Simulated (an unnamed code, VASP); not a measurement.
Tc: VASP beside the unnamed code

```xyz
2
Lattice="2.7520 0.0000 0.0000 -1.3760 2.3833 0.0000 0.0000 0.0000 4.4007" Properties=species:S:1:pos:R:3 pbc="T T T"
Tc    0.0000    1.5889    1.1002
Tc    1.3760    0.7944    3.3006
```

Alike in both runs: functional PBE; k mesh 18 × 18 × 10; occupations gaussian, width 0.05 eV; no spin polarisation.

The unnamed code relaxed the structure, and its values are those at the end. VASP's run is a single point on that final structure, the one shown.

|  | VASP | unnamed code |
| --- | --- | --- |
| version | VASP 6.6.1 | unnamed code |
| potentials or method | VASP PAW PBE potentials, release 64 (Tc_pv) | scalar-relativistic, plane waves, PAW |
| plane-wave cutoff (eV) | 520 | 600 |
| valence electrons in the cell | 26 | 30 |

VASP gave:

```
gap on the k mesh at the Fermi level (eV) : none
pressure (GPa)                            : -0.7
```

Q: Which values does the unnamed code return?

A: gap on the k mesh at the Fermi level (eV): none; pressure (GPa): 0.0.

A gap of «none» marks a metal or a gap that the smearing closes. The functional is the same, so the differences come from potentials, cutoffs and numerics. VASP's potentials hold 26 valence electrons a cell and the unnamed code's 30, so a difference there can come from the potentials and not from the codes.

Run times:

- unnamed code: 59 s of wall time on 1 thread of an Intel Xeon Platinum 8259CL (Skylake/Cascade Lake), started by `dft run input.yaml --threads 1 --pin off --max-ram 2560MiB --backend cpu --events-out ev --progress --plain --runs-dir out`.

Each time is that of a single run on a shared host, so it is rough. The unnamed code's time covers its whole relaxation, of 5 steps. The unnamed code was a development build.
